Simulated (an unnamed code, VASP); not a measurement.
## Ir2Rh: VASP beside the unnamed code

File INCAR:

```
ALGO = All
EDIFF = 1E-6
ENCUT = 500
GGA = PE
GGA_COMPAT = F
ISEARCH = 1
ISIF = 2
ISMEAR = 0
KPAR = 4
LASPH = T
LCHARG = F
LREAL = F
LWAVE = F
NBANDS = 78
NELM = 300
PREC = Accurate
SIGMA = 0.2
```

Contents of KPOINTS:

```
k-points
0
Gamma
  12 12 1
```

The input POSCAR:

```
Ir2Rh
1.0
    2.7391563842      0.0000000000      0.0000000000
   -1.3695781921      2.3721790137      0.0000000000
    0.0000000000      0.0000000000     26.5866926000
Ir Rh
8 4
Direct
    0.3333333333      0.6666666667      0.4164840000
    0.3333333333      0.6666666667      0.9164840000
    0.3333333333      0.6666666667      0.0835160000
    0.3333333333      0.6666666667      0.5835160000
    0.3333333333      0.6666666667      0.2500000000
    0.3333333333      0.6666666667      0.7500000000
    0.6666666667      0.3333333333      0.0000000000
    0.6666666667      0.3333333333      0.5000000000
    0.6666666667      0.3333333333      0.1670990000
    0.6666666667      0.3333333333      0.6670990000
    0.6666666667      0.3333333333      0.3329010000
    0.6666666667      0.3333333333      0.8329010000
```

Input for the unnamed code:

```yaml
crystal:
  lattice:
    - [2.7391563842, 0.0, 0.0]
    - [-1.3695781921, 2.3721790137, 0.0]
    - [0.0, 0.0, 26.5866926]
  atoms:
    - { symbol: Ir, position: [0.3333333333, 0.6666666667, 0.416484] }
    - { symbol: Ir, position: [0.3333333333, 0.6666666667, 0.916484] }
    - { symbol: Ir, position: [0.3333333333, 0.6666666667, 0.083516] }
    - { symbol: Ir, position: [0.3333333333, 0.6666666667, 0.583516] }
    - { symbol: Ir, position: [0.3333333333, 0.6666666667, 0.25] }
    - { symbol: Ir, position: [0.3333333333, 0.6666666667, 0.75] }
    - { symbol: Ir, position: [0.6666666667, 0.3333333333, 0.0] }
    - { symbol: Ir, position: [0.6666666667, 0.3333333333, 0.5] }
    - { symbol: Rh, position: [0.6666666667, 0.3333333333, 0.167099] }
    - { symbol: Rh, position: [0.6666666667, 0.3333333333, 0.667099] }
    - { symbol: Rh, position: [0.6666666667, 0.3333333333, 0.332901] }
    - { symbol: Rh, position: [0.6666666667, 0.3333333333, 0.832901] }
basis:
  ecutwfc: 420
kpoints:
  mp_grid: { grid: [12, 12, 1] }
hamiltonian:
  xc: pbe
scf:
  occupations: { method: gaussian, width: 0.2 }
  lower_state_search: "off"
output:
  forces: true
  stress: true
  eigenvalues: true
```

Alike in both runs: task single point; functional PBE; k mesh 12 × 12 × 1; occupations gaussian, width 0.2 eV; no spin polarisation.

```csv
,VASP,unnamed code
version,VASP 6.6.1,unnamed code
potentials or method,"VASP PAW PBE potentials, release 64 (Ir, Rh_pv)","scalar-relativistic, plane waves, PAW"
plane-wave cutoff (eV),500,420
valence electrons in the cell,132,204
```

```csv
,VASP,unnamed code,unnamed code less VASP
gap on the k mesh at the Fermi level (eV),none,none,-
pressure (GPa),0.5,0.2,-0.32
"traceless stress, the component that is largest in VASP (GPa)",0.46,0.43,-0.030
rms of the force components (eV/Å),0.009,0.002,-0.0072
```

Atom by atom the forces differ by 0.008 eV/Å (rms over components). A gap of «none» marks a metal or a gap that the smearing closes. With one functional, cell and mesh, what is left measures potentials, basis and numerics. VASP's potentials hold 132 valence electrons a cell and the unnamed code's 204, so a difference there can come from the potentials and not from the codes.

Neither program's run includes spin-orbit coupling.

Cost of the runs:

|  | VASP | unnamed code |
| --- | --- | --- |
| wall time | not given | 16 s |
| run on | 4 cores (one MPI rank each) | 4 threads |
| processor | Intel Xeon Platinum 8488C (Sapphire Rapids) | Arm Neoverse N1 |
| launch command | `mpirun -np 4 vasp_std > vasp.out` | `dft run input.yaml --threads 4 --pin off --max-ram 8192MiB --backend cpu --events-out ev --progress --plain --runs-dir out` |

Each time is that of a single run on a shared host, so it is rough. A run may also have computed things that aren't shown. The unnamed code was a development build.
